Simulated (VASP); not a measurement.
# LiTi8O16 (a cell with a defect) in VASP: single point with PBE

Aim: the single point of LiTi8O16 (a cell with a defect) with PBE.

Program: VASP 6.6.1. These are calculated values, not measurements. Logs are shortened: lines on timing, memory, paths and dates and some standing lists are left out, and cuts for length are marked.

### 1 The cell of the first run

The cell holds a defect, 25 atoms: a = 6.567 Å, b = 6.567 Å, c = 5.927 Å, α = 90.00°, β = 90.00°, γ = 90.00°.

### 2 Single point, PBE

Input file INCAR:

```
SYSTEM = LiTi8O16
ALGO = Normal
EDIFF = 1E-6
ENCUT = 650
GGA = PE
GGA_COMPAT = .False.
ISIF = 2
ISMEAR = -1
LASPH = .True.
LCHARG = .True.
LELF = .True.
LREAL = .False.
LVHAR = .True.
LWAVE = .False.
NBANDS = 116
NELECT = 194.0
NELM = 120
PREC = Accurate
SIGMA = 0.01
```

Input file KPOINTS:

```
Automatic mesh
0
Gamma
  1 1 1
  0.25 0.25 0.25
```

Input file POSCAR:

```
LiTi8O16
1.0
    4.6435389800      4.6435389800      0.0000000000
   -4.6435389800      4.6435389800      0.0000000000
    0.0000000000      0.0000000000      5.9273749100
Ti O Li
8 16 1
Direct
    0.0155137063      0.4961535824      0.0057494254
    0.4863796793      0.0052836856     -0.0003254392
   -0.0194919221      0.0238821081      0.2339398167
    0.5229015004      0.4744561227      0.2441391041
   -0.0094415058      0.4825677161      0.5136297343
    0.5117538606      0.0147439271      0.5081122834
   -0.0004317827     -0.0243383334      0.7381669063
    0.5012253607      0.5255680012      0.7482346009
    0.1948633368      0.4845902037      0.2496320922
    0.6953071814      0.0063356849      0.2491468858
   -0.0038987505      0.1974726613     -0.0103011874
    0.4897846254      0.6951945518      0.0108324513
    0.0128922144      0.8069688908      0.0084811575
    0.5038315625      0.3059004148     -0.0106556445
    0.3071480623      0.0152814481      0.2508931901
    0.8074710940      0.4970436363      0.2469288719
    0.1940059088      0.5005804861      0.7469060195
    0.6978648212     -0.0119377699      0.7523311867
   -0.0051100034      0.1920353213      0.5062326992
    0.4886959084      0.6975478216      0.4893770082
    0.0115065256      0.8028042870      0.4891462146
    0.5084152432      0.3076853680      0.5063018698
    0.3076943052      0.0022852182      0.7473617018
    0.8022781796      0.5121436495      0.7478291938
    0.2521436786      0.7495804418      0.3112819803
```

Potentials or basis: VASP PAW PBE potentials, release 64 (Ti_sv, O, Li_sv).

Run with:

```bash
$ cat potpaw_PBE.64/Ti_sv/POTCAR potpaw_PBE.64/O/POTCAR potpaw_PBE.64/Li_sv/POTCAR > POTCAR
$ mpirun -np 1 vasp_std > vasp.out
```

OUTCAR:

```text
SYSTEM = LiTi8O16
   EDIFF = 1E-6
   ENCUT = 650
   GGA = PE
   ISIF = 2
   ISMEAR = -1
   LASPH = .True.
   LREAL = .False.
   NELECT = 194.0
   NELM = 120
   PREC = Accurate

 ion  position               nearest neighbor table
   1  0.016  0.496  0.006-   9 1.87  17 1.93  11 1.97  16 1.98  13 2.04  24 2.08
   2  0.486  0.005  1.000-  15 1.90  23 1.90  14 1.98  10 2.02  18 2.02  12 2.04   6 2.92
   3  0.981  0.024  0.234-  11 1.85  10 1.88  19 1.96  13 1.96  21 2.11  15 2.15  25 2.58
   4  0.523  0.474  0.244-  16 1.87  14 1.88  22 1.90  12 2.02  20 2.08   9 2.16  25 2.57
   5  0.991  0.483  0.514-  24 1.87  19 1.91  17 1.93  16 1.99   9 2.06  21 2.11  25 2.73
   6  0.512  0.015  0.508-  18 1.90  22 1.92  10 1.95  23 1.95  15 2.03  20 2.09  25 2.70   2 2.92

   7  1.000  0.976  0.738-  21 1.86  13 1.95  19 1.98  18 1.98  23 2.03  11 2.08
   8  0.501  0.526  0.748-  20 1.91  12 1.92  24 1.98  17 2.02  22 2.03  14 2.03
   9  0.195  0.485  0.250-  25 1.82   1 1.87   5 2.06   4 2.16
  10  0.695  0.006  0.249-   3 1.88   6 1.95   2 2.02
  11  0.996  0.197  0.990-   3 1.85   1 1.97   7 2.08
  12  0.490  0.695  0.011-   8 1.92   4 2.02   2 2.04
  13  0.013  0.807  0.008-   7 1.95   3 1.96   1 2.04
  14  0.504  0.306  0.989-   4 1.88   2 1.98   8 2.03
  15  0.307  0.015  0.251-  25 1.82   2 1.90   6 2.03   3 2.15
  16  0.807  0.497  0.247-   4 1.87   1 1.98   5 1.99
  17  0.194  0.501  0.747-   5 1.93   1 1.93   8 2.02
  18  0.698  0.988  0.752-   6 1.90   7 1.98   2 2.02
  19  0.995  0.192  0.506-   5 1.91   3 1.96   7 1.98
  20  0.489  0.698  0.489-   8 1.91  25 1.91   4 2.08   6 2.09
  21  0.012  0.803  0.489-   7 1.86  25 1.93   3 2.11   5 2.11
  22  0.508  0.308  0.506-   4 1.90   6 1.92   8 2.03
  23  0.308  0.002  0.747-   2 1.90   6 1.95   7 2.03
  24  0.802  0.512  0.748-   5 1.87   8 1.98   1 2.08
  25  0.252  0.750  0.311-  15 1.82   9 1.82  20 1.91  21 1.93   4 2.57   3 2.58   6 2.70   5 2.73

  LATTYP: Found a simple tetragonal cell.
 ALAT       =     6.5669558029
 C/A-ratio  =     0.9026061828

  Lattice vectors:

 A1 = (   4.6435389800,   4.6435389800,   0.0000000000)
 A2 = (  -4.6435389800,   4.6435389800,   0.0000000000)
 A3 = (   0.0000000000,   0.0000000000,   5.9273749100)

Analysis of symmetry for initial positions (statically):
=====================================================================
 Subroutine PRICEL returns:
 Original cell was already a primitive cell.

 Routine SETGRP: Setting up the symmetry group for a
 simple tetragonal supercell.

 Subroutine GETGRP returns: Found  1 space group operations
 (whereof  1 operations were pure point group operations)
 out of a pool of 16 trial point group operations.

The static configuration has the point symmetry C_1 .

Analysis of symmetry for dynamics (positions and initial velocities):
=====================================================================
 Subroutine PRICEL returns:
 Original cell was already a primitive cell.

 Routine SETGRP: Setting up the symmetry group for a
 simple tetragonal supercell.

 Subroutine GETGRP returns: Found  1 space group operations
 (whereof  1 operations were pure point group operations)
 out of a pool of 16 trial point group operations.

The dynamic configuration has the point symmetry C_1 .

 Subroutine INISYM returns: Found  1 space group operations
 (whereof  1 operations are pure point group operations),
 and found     1 'primitive' translations

----------------------------------------------------------------------------------------

                                     Primitive cell

  volume of cell :     255.6175

  direct lattice vectors                    reciprocal lattice vectors
     4.643538980  4.643538980  0.000000000     0.107676495  0.107676495  0.000000000
    -4.643538980  4.643538980  0.000000000    -0.107676495  0.107676495  0.000000000
     0.000000000  0.000000000  5.927374910     0.000000000  0.000000000  0.168708748

  length of vectors
     6.566955803  6.566955803  5.927374910     0.152277559  0.152277559  0.168708748

  position of ions in fractional coordinates (direct lattice)
     0.015513706  0.496153582  0.005749425
     0.486379679  0.005283686  0.999674561
     0.980508078  0.023882108  0.233939817
     0.522901500  0.474456123  0.244139104
     0.990558494  0.482567716  0.513629734
     0.511753861  0.014743927  0.508112283
[... 17 lines left out ...]
     0.802278180  0.512143649  0.747829194
     0.252143679  0.749580442  0.311281980

  ion indices of the primitive-cell ions
   primitive index   ion index
                 1           1
                 2           2
                 3           3
                 4           4
                 5           5
                 6           6
[... 17 lines left out ...]
                24          24
                25          25

----------------------------------------------------------------------------------------

 KPOINTS: Automatic mesh

Automatic generation of k-mesh.
 Grid dimensions read from file:
 generate k-points for:    1    1    1

 Generating k-lattice:

  Cartesian coordinates                     Fractional coordinates (reciprocal lattice)
     0.107676495  0.107676495  0.000000000     1.000000000  0.000000000  0.000000000
    -0.107676495  0.107676495  0.000000000     0.000000000  1.000000000  0.000000000
     0.000000000  0.000000000  0.168708748     0.000000000  0.000000000  1.000000000

  Length of vectors
     0.152277559  0.152277559  0.168708748

  Shift w.r.t. Gamma in fractional coordinates (k-lattice)
     0.250000000  0.250000000  0.250000000

 Subroutine IBZKPT returns following result:
 ===========================================

 Found      4 irreducible k-points:

 Following reciprocal coordinates:
            Coordinates               Weight
  0.250000  0.250000  0.250000      2.000000
 -0.250000  0.250000  0.250000      2.000000
 -0.250000 -0.250000  0.250000      2.000000
  0.250000 -0.250000  0.250000      2.000000
   k-points           NKPTS =      4   k-points in BZ     NKDIM =      4   number of bands    NBANDS=    116
   number of dos      NEDOS =    301   number of ions     NIONS =     25
   total plane-waves  NPLWV = 156800
   dimension x,y,z NGX =    56 NGY =   56 NGZ =   50
   dimension x,y,z NGXF=   112 NGYF=  112 NGZF=  100
   ions per type =               8  16   1
   NGX,Y,Z   is equivalent  to a cutoff of  14.18, 14.18, 14.02 a.u.
   NGXF,Y,Z  is equivalent  to a cutoff of  28.35, 28.35, 28.05 a.u.
 SYSTEM =  LiTi8O16
   PREC   = accura    normal or accurate (medium, high low for compatibility)
   ISTART =      0    job   : 0-new  1-cont  2-samecut
   ICHARG =      2    charge: 1-file 2-atom 10-const
   ISPIN  =      1    spin polarized calculation?
   LNONCOLLINEAR =      F non collinear calculations
   LSORBIT =      F    spin-orbit coupling
   LASPH  =      T    aspherical Exc in radial PAW
   ENCUT  =  650.0 eV  47.77 Ry    6.91 a.u.  13.65 13.65 12.32*2*pi/ulx,y,z
   NELM   =    120;   NELMIN=  2; NELMDL= -5     # of ELM steps
   EDIFF  = 0.1E-05   stopping-criterion for ELM
   LREAL  =      F    real-space projection
   EDIFFG = 0.1E-04   stopping-criterion for IOM
   NSW    =      0    number of steps for IOM
   IBRION =     -1    ionic relax: 0-MD 1-quasi-New 2-CG
   NFREE  =      0    steps in history (QN), initial steepest desc. (CG)
   ISIF   =      2    stress and relaxation
   ISYM   =      2    0-nonsym 1-usesym 2-fastsym
   POTIM  = 0.5000    time-step for ionic-motion
   TEBEG  =    0.0;   TEEND  =   0.0 temperature during run
   PSTRESS=    0.0 pullay stress
   NELECT =     194.0000    total number of electrons
   NUPDOWN=      -1.0000    fix difference up-down
   EMIN   =  10.00;   EMAX   =-10.00  energy-range for DOS
   EFERMI =   0.00;   METHOD = LEGACY
   ISMEAR =    -1;   SIGMA  =   0.01  broadening in eV -4-tet -1-fermi 0-gaus
   EFERMI_NEDOS =   21; number of points for ismear=-14 and -15
   IALGO  =     38    algorithm
   IMIX   =      4    mixing-type and parameters
     AMIX     =   0.40;   BMIX     =  1.00
     AMIX_MAG =   1.60;   BMIX_MAG =  1.00
  volume/ion in A,a.u.               =      10.22        69.00
  Fermi-wavevector in a.u.,A,eV,Ry     =   1.493294  2.821916 30.339983  2.229926
  Thomas-Fermi vector in A             =   2.605713
   LORBIT       =      0    0 simple, 1 ext, 2 COOP (PROOUT), +10 PAW based schemes
   GGA     = PE    functional components
   LHFCALC =     F    Hartree Fock is set to
   AEXX    =    0.0000 exact exchange contribution
   IVDW    =     0    specifies the selected vdW correction
   LEPSILON=     F    determine dielectric tensor
   LRPA    =     F    only Hartree local field effects (RPA)
 non-spin polarized calculation
  energy-cutoff  :      650.00
  volume of cell :      255.62
 maximum number of plane-waves:      9626
 NGX is ok and might be reduce to    54

 number of electron     194.0000007 magnetization

 Free energy of the ion-electron system (eV)
  ---------------------------------------------------
  ext. energy  EPLUGINS =         0.00000000
  ---------------------------------------------------
  free energy    TOTEN  =      -224.87465254 eV

  energy without entropy =     -224.87465254  energy(sigma->0) =     -224.87465254

 E-fermi :   4.7675     XC(G=0): -11.3475

 val. band max:        4.4345397058   @ k =   0.2500  -0.2500   0.2500
 cond. band min:       6.9442467224   @ k =  -0.2500  -0.2500   0.2500
 fundamental gap:      2.5097070166
 Fermi energy:         4.7674815730

 k-point     1 :       0.2500    0.2500    0.2500
  band No.  band energies     occupation
      1     -52.1039      2.00000
      2     -52.0936      2.00000
      3     -52.0870      2.00000
      4     -52.0802      2.00000
      5     -52.0654      2.00000
      6     -52.0255      2.00000
[... 101 lines left out ...]
    108       7.6910      0.00000
    109       7.7886      0.00000

 k-point     2 :      -0.2500    0.2500    0.2500
  band No.  band energies     occupation
      1     -52.1039      2.00000
      2     -52.0937      2.00000
      3     -52.0868      2.00000
      4     -52.0802      2.00000
      5     -52.0654      2.00000
      6     -52.0254      2.00000
[... 101 lines left out ...]
    108       7.7502      0.00000
    109       7.8062      0.00000

 k-point     3 :      -0.2500   -0.2500    0.2500
  band No.  band energies     occupation
      1     -52.1039      2.00000
      2     -52.0937      2.00000
      3     -52.0867      2.00000
      4     -52.0803      2.00000
      5     -52.0654      2.00000
      6     -52.0254      2.00000
[... 101 lines left out ...]
    108       7.7090      0.00000
    109       7.8074      0.00000

 k-point     4 :       0.2500   -0.2500    0.2500
  band No.  band energies     occupation
      1     -52.1039      2.00000
      2     -52.0936      2.00000
      3     -52.0869      2.00000
      4     -52.0803      2.00000
      5     -52.0654      2.00000
      6     -52.0254      2.00000
[... 101 lines left out ...]
    108       7.7364      0.00000
    109       7.7866      0.00000
 [bands above 109 left out]

------------------------ aborting loop because EDIFF is reached ----------------------------------------

  FORCE on cell =-STRESS in cart. coord.  units (eV):
  Direction    XX          YY          ZZ          XY          YZ          ZX
  --------------------------------------------------------------------------------------
  -------------------------------------------------------------------------------------
  Total       -5.0581538     -2.4955803     -5.5164493      0.0985452     -0.0923880      0.0682789
  in kB      -31.7038517    -15.6419735    -34.5763883      0.6176683     -0.5790762      0.4279631
  external PRESSURE =     -27.3074045 kB  Pullay stress =       0.0000000 kB

 VOLUME and BASIS-vectors are now :
 -----------------------------------------------------------------------------
  energy-cutoff  :      650.00
  volume of cell :      255.62
      direct lattice vectors                 reciprocal lattice vectors
     4.643538980  4.643538980  0.000000000     0.107676495  0.107676495  0.000000000
    -4.643538980  4.643538980  0.000000000    -0.107676495  0.107676495  0.000000000
     0.000000000  0.000000000  5.927374910     0.000000000  0.000000000  0.168708748

 POSITION                                       TOTAL-FORCE (eV/Angst)
 -----------------------------------------------------------------------------------
     -2.23187      2.37595      0.03408        -0.107002     -0.025763     -0.110574
      2.23399      2.28306      5.92545         0.056539      0.040956      0.086682
      4.44213      4.66392      1.38665         0.054318      0.049358      0.180289
      0.22496      4.63127      1.44710        -0.088564      0.000610     -0.083476
      2.35887      6.84052      3.04448        -0.048960      0.037629     -0.086354
      2.30788      2.44481      3.01177         0.032188      0.011610      0.020616
[... 17 lines left out ...]
      1.34725      6.10357      4.43266        -0.008834      0.006681      0.166899
     -2.30987      4.65155      1.84508        -0.046801     -0.023359      0.014905
 -----------------------------------------------------------------------------------
    total drift:                                0.001092     -0.000447      0.001026

  FREE ENERGIE OF THE ION-ELECTRON SYSTEM (eV)
  ---------------------------------------------------
  free  energy   TOTEN  =      -224.8746525358 eV

  energy  without entropy=     -224.8746525358  energy(sigma->0) =     -224.87465254
```

Run time: 6.2 min. Hardware: 1 thread of Intel Xeon (Emerald Rapids), shared host; peak memory 0.44 GiB.

Results:

| Property | Result |
| --- | --- |
| Free energy | -224.8747 eV |
| Largest force | 0.195 eV/Å |

Forces on the atoms (eV/Å):
```
Ti  -0.107 -0.026 -0.111
Ti   0.057  0.041  0.087
Ti   0.054  0.049  0.180
Ti  -0.089  0.001 -0.083
Ti  -0.049  0.038 -0.086
Ti   0.032  0.012  0.021
Ti  -0.001  0.050  0.100
Ti  -0.024 -0.021 -0.059
O    0.093  0.065  0.064
O   -0.021 -0.072 -0.094
O   -0.026  0.035 -0.122
O   -0.042  0.020 -0.027
O    0.026 -0.058  0.023
O    0.045  0.017  0.013
O   -0.064  0.003 -0.020
O    0.026  0.008  0.062
O    0.033  0.011  0.031
O    0.003  0.021 -0.087
O   -0.026 -0.056 -0.050
O    0.056  0.033  0.011
O    0.087 -0.043 -0.062
O    0.029 -0.015  0.075
O   -0.036 -0.094 -0.047
O   -0.009  0.007  0.167
Li  -0.047 -0.023  0.015
```

Levels at points of the mesh, in eV from the Fermi level:
| k point | band 95 | band 96 | band 97 | band 98 | band 99 | band 100 |
| --- | --- | --- | --- | --- | --- | --- |
| (0.25, 0.25, 0.25) | -0.94 | -0.87 | -0.39 | 2.19 | 2.36 | 2.42 |

Caveat: the cell carries a net charge on a neutralising background, which shifts energy and pressure; the cell is charged against a uniform background, so pressure and absolute levels hang on convention.
